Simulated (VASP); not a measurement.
**Ta4Ge3: single point with PBE**

Crystal: Ta4Ge3.

```
Ta Ge
1.0
     5.17398    0.00000    0.00000
    -2.58699    4.48080    0.00000
     0.00000    0.00000    5.08720
Ta Ge
4 3
Direct
  0.00000 0.00000 0.74482
  0.00000 0.00000 0.25518
  0.33333 0.66667 0.50000
  0.66667 0.33333 0.50000
  0.50000 0.00000 0.00000
  0.50000 0.50000 0.00000
  0.00000 0.50000 0.00000
```

```yaml
Program: VASP 6.6.1
Task: single point
Functional: PBE
Potentials_or_basis: VASP PAW PBE potentials, release 64 (Ta_pv, Ge_d)
Cutoff: 500 eV
k_mesh: 4 × 4 × 3
Occupations: gaussian, width 0.2 eV
Spin: no spin polarisation
Dipole_correction: no
Further_INCAR_settings: ALGO = Normal; EDIFF = 1e-06; NBANDS = 52
```

```json
{
 "Pressure": "0.0 GPa",
 "Largest force": "0.062 eV/Å",
 "Band gap on the k mesh": "zero (bands 43 and 44 overlap by 0.75 eV)"
}
```

Forces on the atoms (eV/Å):
```
Ta   0.000  0.000 -0.062
Ta   0.000  0.000  0.062
Ta   0.000  0.000  0.000
Ta   0.000  0.000  0.000
Ge   0.000  0.000  0.000
Ge   0.000  0.000  0.000
Ge   0.000  0.000  0.000
```

Stress tensor (GPa, compression positive):
```
 0.12  0.00  0.00
 0.00  0.12  0.00
 0.00  0.00 -0.28
```

Levels at points of the mesh, in eV from the Fermi level:
```csv
k point,band 40,band 41,band 42,band 43,band 44,band 45,band 46,band 47
"(0.00, 0.00, 0.00)",-2.73,0.23,0.23,0.59,0.59,1.30,1.30,1.48
"(0.50, 0.00, 0.00)",-1.73,-1.33,-0.91,-0.37,-0.16,1.32,1.65,1.83
```

It took 55 s on 1 thread of Intel Xeon 8481C, with other jobs on the host, peak memory 0.25 GiB.

Caveat: the k points lie up to 0.41 Å⁻¹ apart, too coarse for converged energies and pressures of a metal; spin-orbit coupling is left out, which moves the levels of the heavy elements.
